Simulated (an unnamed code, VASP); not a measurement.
# CaSi2S2: VASP beside the unnamed code

```xyz
10
Lattice="3.8929 0.0000 0.0000 0.0000 3.8929 0.0000 0.0000 0.0000 12.8160" Properties=species:S:1:pos:R:3 pbc="T T T"
Ca    0.0000    0.0000    0.0000
Ca    1.9464    1.9464    6.4080
Si    0.0000    0.0000    8.1467
Si    1.9464    1.9464    1.7387
Si    0.0000    0.0000    4.6694
Si    1.9464    1.9464   11.0774
S     1.9464    0.0000    2.8393
S     0.0000    1.9464    9.9767
S     0.0000    1.9464    3.5687
S     1.9464    0.0000    9.2473
```

Alike in both runs: task single point; functional PBE; k mesh 4 × 4 × 2; occupations gaussian, width 0.1 eV; no spin polarisation.

|  | VASP | unnamed code |
| --- | --- | --- |
| version | VASP 6.6.1 | unnamed code |
| potentials or method | VASP PAW PBE potentials, release 64 (Ca_sv, Si, S) | scalar-relativistic, plane waves, PAW |
| plane-wave cutoff (eV) | 520 | 420 |
| valence electrons in the cell | 60 | 60 |

|  | VASP | unnamed code | unnamed code less VASP |
| --- | --- | --- | --- |
| gap on the k mesh at the Fermi level (eV) | none | none | - |
| pressure (GPa) | 6.9 | 7.0 | +0.07 |
| traceless stress, the component that is largest in VASP (GPa) | -1.17 | -1.24 | -0.067 |
| rms of the force components (eV/Å) | 0.568 | 0.565 | -0.0025 |

Atom by atom the forces differ by 0.009 eV/Å (rms over components). A gap of «none» marks a metal or a gap that the smearing closes. The functional is the same, so the differences come from potentials, cutoffs and numerics.

The k mesh is coarse, so the values compare programs but aren't converged.

How long it took:

- unnamed code: 13 s of wall time on 1 thread of an Arm Neoverse N1, started by `dft run input.yaml --threads 1 --pin off --max-ram 2560MiB --backend cpu --events-out ev --progress --plain --runs-dir out`.

Each time is that of a single run on a shared host, so it is rough. A time includes anything else that the run computed. The unnamed code was a development build. These times show the scale of the cost.
